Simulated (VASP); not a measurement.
Input of a VASP 6.6.1 run:

Contents of INCAR:

```
SYSTEM = LiNbO3
PREC = Accurate ; ENCUT = 520
EDIFF = 1E-6 ; ISMEAR = 0
SIGMA = 0.05 ; LREAL = .False.
LASPH = .True. ; NELM = 60
ALGO = Normal ; ISIF = 2
LWAVE = .False. ; LCHARG = .True.
GGA = PE ; LELF = .True.
LVHAR = .True. ; NBANDS = 45
```

The input KPOINTS:

```
regular mesh
0
Gamma
  6 6 6
  0 0 0
```

Contents of POSCAR:

```
LiNbO3
1.0
    2.4287000000      1.4022105988      4.6751000000
   -2.4287000000      1.4022105988      4.6751000000
    0.0000000000     -2.8044211975      4.6751000000
Li Nb O
2 2 6
Direct
    0.2500000000      0.2500000000      0.2500000000
    0.7500000000      0.7500000000      0.7500000000
    0.0000000000      0.0000000000      0.0000000000
    0.5000000000      0.5000000000      0.5000000000
    0.1303353734      0.3696646266      0.7500000000
    0.7500000000      0.1303353734      0.3696646266
    0.3696646266      0.7500000000      0.1303353734
    0.8696646266      0.6303353734      0.2500000000
    0.2500000000      0.8696646266      0.6303353734
    0.6303353734      0.2500000000      0.8696646266
```

Potentials or basis: VASP PAW PBE potentials, release 64 (Li_sv, Nb_sv, O).

Command:

```bash
$ cat potpaw_PBE.64/Li_sv/POTCAR potpaw_PBE.64/Nb_sv/POTCAR potpaw_PBE.64/O/POTCAR > POTCAR
$ mpirun -np 1 vasp_std > vasp.out
```

What does it give for the band gap on the k mesh?

2.72 eV (least direct gap 2.86 eV).

Estimate the largest force.

1.152 eV/Å.

Forces on the atoms (eV/Å):
```
Li   0.000  0.000  0.000
Li   0.000  0.000  0.000
Nb   0.000  0.000  0.000
Nb   0.000  0.000  0.000
O   -1.152  0.000  0.000
O    0.576 -0.998  0.000
O    0.576  0.998  0.000
O    1.152  0.000  0.000
O   -0.576  0.998  0.000
O   -0.576 -0.998  0.000
```

Caveat: forces of over 1 eV/Å act on the atoms, so gaps and moduli don't describe the material at rest. PBE gaps usually lie below the measured ones, often by a third to a half.

The PBE single point behind this (10 atoms in its input) needed 1.8 min (wall time) on one MPI rank of Intel Xeon 6975P-C (Granite Rapids). The host was shared with other jobs.
